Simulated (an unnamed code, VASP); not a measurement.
This is a calculation of NbC for VASP 6.6.1.

The input INCAR:

```
SYSTEM = NbC
PREC     = Accurate       ! precision mode
ENCUT    = 600            ! plane-wave cutoff, eV
EDIFF    = 1E-6           ! SCF threshold, eV
ISMEAR   = 0              ! smearing method
SIGMA    = 0.019000000000000003 ! smearing width, eV
LREAL    = .False.        ! projectors in reciprocal space
LASPH    = .True.         ! aspherical terms in the spheres
NELM     = 120            ! most SCF steps
ALGO     = Normal         ! electronic algorithm
ISIF     = 2              ! what is computed and relaxed
LWAVE    = .False.        ! write WAVECAR
LCHARG   = .True.         ! write CHGCAR
GGA      = PE             ! functional
LELF     = .True.         ! ELF
LVHAR    = .True.       
NBANDS   = 16             ! bands
GGA_COMPAT= .False.
```

File KPOINTS:

```
regular mesh
0
Gamma
  10 10 10
  0 0 0
```

POSCAR

```
NbC
1.0
    0.0000000000      2.2345500000      2.2345500000
    2.2345500000      0.0000000000      2.2345500000
    2.2345500000      2.2345500000      0.0000000000
Nb C
1 1
Direct
    0.0000000000      0.0000000000      0.0000000000
    0.5000000000      0.5000000000      0.5000000000
```

Potentials or basis: VASP PAW PBE potentials, release 64 (Nb_sv, C).

Run with:

```sh
$ cat potpaw_PBE.64/Nb_sv/POTCAR potpaw_PBE.64/C/POTCAR > POTCAR
$ mpirun -np 1 vasp_std > vasp.out
```

Q: Set up the same calculation for the unnamed code. Potentials there: all-electron LAPW, scalar-relativistic.

A: As run (the cutoff follows the program's own potentials):

Contents of input.yaml:

```yaml
crystal:
  lattice:
    - [0.0, 2.23455, 2.23455]
    - [2.23455, 0.0, 2.23455]
    - [2.23455, 2.23455, 0.0]
  atoms:
    - { symbol: Nb, position: [0.0, 0.0, 0.0] }
    - { symbol: C, position: [0.5, 0.5, 0.5] }
kpoints:
  mp_grid: { grid: [10, 10, 10] }
scf:
  occupations: { method: gaussian, width: 0.019 }
hamiltonian:
  xc: pbe
  pseudopotentials: { kind: all_electron, lapw: { basis_error: 0.001 } }
output:
  forces: true
  stress: true
  eigenvalues: true
```

Potentials or basis: all-electron LAPW, scalar-relativistic.

Launch:

```console
$ dft run input.yaml --threads 1 --pin off --max-ram 3072MiB --backend cpu --events-out ev --progress --plain --runs-dir out
```

Both were run:

|  | VASP | unnamed code | unnamed code less VASP |
| --- | --- | --- | --- |
| gap on the k mesh at the Fermi level (eV) | none | none | - |
| pressure (GPa) | 2.5 | 3.1 | +0.63 |

A gap of «none» marks a metal or a gap that the smearing closes. The unnamed code ran all-electron here, and VASP with PAW potentials.

How long it took:

|  | VASP | unnamed code |
| --- | --- | --- |
| wall time | not given | 6 s |
| run on | 1 core | 1 thread |
| processor | Intel Xeon 6975P-C (Granite Rapids) | Intel Xeon Platinum 8375C (Ice Lake) |
| launch command | `mpirun -np 1 vasp_std > vasp.out` | `dft run input.yaml --threads 1 --pin off --max-ram 3072MiB --backend cpu --events-out ev --progress --plain --runs-dir out` |

Each time is that of a single run on a host shared with other jobs, which can slow it. A time includes anything else that the run computed. The unnamed code was a development build. These times show the scale of the cost.
